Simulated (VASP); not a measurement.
Input of a VASP 6.6.1 run:

The input INCAR:

```
SYSTEM = Sr2AlO
PREC     = Accurate       ! precision mode
ENCUT    = 600            ! plane-wave cutoff, eV
EDIFF    = 1E-6           ! SCF threshold, eV
ISMEAR   = 0              ! smearing method
SIGMA    = 0.2            ! smearing width, eV
LREAL    = .False.        ! projectors in reciprocal space
LASPH    = .True.         ! aspherical terms in the spheres
NELM     = 120            ! most SCF steps
ALGO     = Normal         ! electronic algorithm
ISIF     = 2              ! what is computed and relaxed
LWAVE    = .False.        ! write WAVECAR
LCHARG   = .True.         ! write CHGCAR
GGA      = PE             ! functional
LELF     = .True.         ! ELF
LVHAR    = .True.       
NBANDS   = 22             ! bands
GGA_COMPAT= .False.
```

File KPOINTS:

```
Automatic mesh
0
Gamma
  5 5 3
  0 0 0
```

The input POSCAR:

```
Sr2AlO
1.0
    3.6460097162      0.0000000000      0.0000000000
    0.0000000000      3.6460097162      0.0000000000
    0.0000000000      0.0000000000      8.8648154399
Sr Al O
2 1 1
Direct
    0.5000000000      0.5000000000      0.2421102313
    0.5000000000      0.5000000000      0.7578897687
    0.0000000000      0.0000000000      0.5000000000
    0.5000000000      0.5000000000      0.5000000000
```

Potentials or basis: VASP PAW PBE potentials, release 64 (Sr_sv, Al, O).

The run is started by

```sh
$ cat potpaw_PBE.64/Sr_sv/POTCAR potpaw_PBE.64/Al/POTCAR potpaw_PBE.64/O/POTCAR > POTCAR
$ mpirun -np 1 vasp_std > vasp.out
```

Problem. Predict the band gap on the k mesh.

Solution. Zero (an odd number of electrons rules out a gap without spin polarisation).

Problem. Predict the pressure.

Solution. 0.4 GPa.

Problem. Predict the largest force.

Solution. 0.153 eV/Å.

Forces in eV/Å, atoms in the order of the input:
```
Sr   0.000  0.000 -0.153
Sr   0.000  0.000  0.153
Al   0.000  0.000  0.000
O    0.000  0.000  0.000
```

Cost: the PBE single point behind this (4 atoms in its input) needed 34 s on one MPI rank of Intel Xeon 8481C. The host was shared with other jobs, which can slow a run.
